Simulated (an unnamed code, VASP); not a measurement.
## One calculation of WS2, two programs

Contents of INCAR:

```
ALGO     = Normal         # electronic algorithm
DIPOL    = 0.5 0.5 0.649
EDIFF    = 1E-6           # SCF threshold, eV
ENCUT    = 400            # plane-wave cutoff, eV
GGA      = PS             # functional
GGA_COMPAT= False        
IDIPOL   = 3            
ISIF     = 2              # what is computed and relaxed
ISMEAR   = 0              # smearing method
IVDW     = 12             # dispersion correction
LASPH    = True           # aspherical terms in the spheres
LCHARG   = False          # write CHGCAR
LDIPOL   = True         
LREAL    = False          # projectors in reciprocal space
LWAVE    = False          # write WAVECAR
NBANDS   = 20             # bands
NELM     = 120            # most SCF steps
NELMDL   = -8           
PREC     = Accurate       # precision mode
SIGMA    = 0.04           # smearing width, eV
```

File KPOINTS:

```
k-points
0
Gamma
  12 12 1
```

POSCAR

```
WS2
1.0
    3.1238468293      0.0000000000      0.0000000000
   -1.5619234146      2.7053307117      0.0000000000
    0.0000000000      0.0000000000     25.0476861761
S W
2 1
Direct
    0.3333333333      0.6666666667      0.5852361995
    0.3333333333      0.6666666667      0.7119716613
    0.6666666667      0.3333333333      0.6493246740
```

Input for the unnamed code:

```yaml
crystal:
  lattice:
    - [3.1238468293, 0.0, 0.0]
    - [-1.5619234146, 2.7053307117, 0.0]
    - [0.0, 0.0, 25.0476861761]
  atoms:
    - { symbol: S, position: [0.3333333333, 0.6666666667, 0.5852361995] }
    - { symbol: W, position: [0.6666666667, 0.3333333333, 0.649324674] }
    - { symbol: S, position: [0.3333333333, 0.6666666667, 0.7119716613] }
basis:
  ecutwfc: 420
kpoints:
  mp_grid: { grid: [12, 12, 1] }
hamiltonian:
  xc: pbesol
  dispersion: d3bj
  pseudopotentials: { kind: paw, paw: { folder: soft_1 } }
scf:
  occupations: { method: gaussian, width: 0.04 }
  n_extra_bands: 7
  max_iter: 160
output:
  forces: true
  eigenvalues: true
efield:
  axis: 3
  dipole_correction: true
```

Alike in both runs: task single point; functional PBEsol; dispersion D3(BJ); k mesh 12 × 12 × 1; occupations gaussian, width 0.04 eV; no spin polarisation.

```csv
,VASP,unnamed code
version,VASP 6.6.1,unnamed code
potentials or method,"VASP PAW PBE potentials, release 64 (S, W_sv), cutoff 400 eV","scalar-relativistic, plane waves, PAW"
valence electrons in the cell,26,26
```

The unnamed code gave:

```
gap on the k mesh at the Fermi level (eV) : 1.93
least direct gap on the mesh (eV)         : 2.08
rms of the force components (eV/Å)        : 0.280
```

Q: Which values does VASP return?

A: gap on the k mesh at the Fermi level (eV): 1.93; least direct gap on the mesh (eV): 2.08; rms of the force components (eV/Å): 0.276.

VASP's potentials were made for PBE, not for PBEsol, and the unnamed code warns of the same on its side.

Spin-orbit coupling is off throughout.

Run times:

- unnamed code: 6.4 s of wall time on 2 threads of an AMD EPYC 7R43 (Zen 3), started by `dft run input.yaml --threads 2 --pin off --max-ram 5120MiB --backend cpu --events-out ev --progress --plain --runs-dir out`.

Each run was timed once on a shared host, so it is rough. A run may also have computed things that aren't shown. The unnamed code was a development build. These times show the scale of the cost.
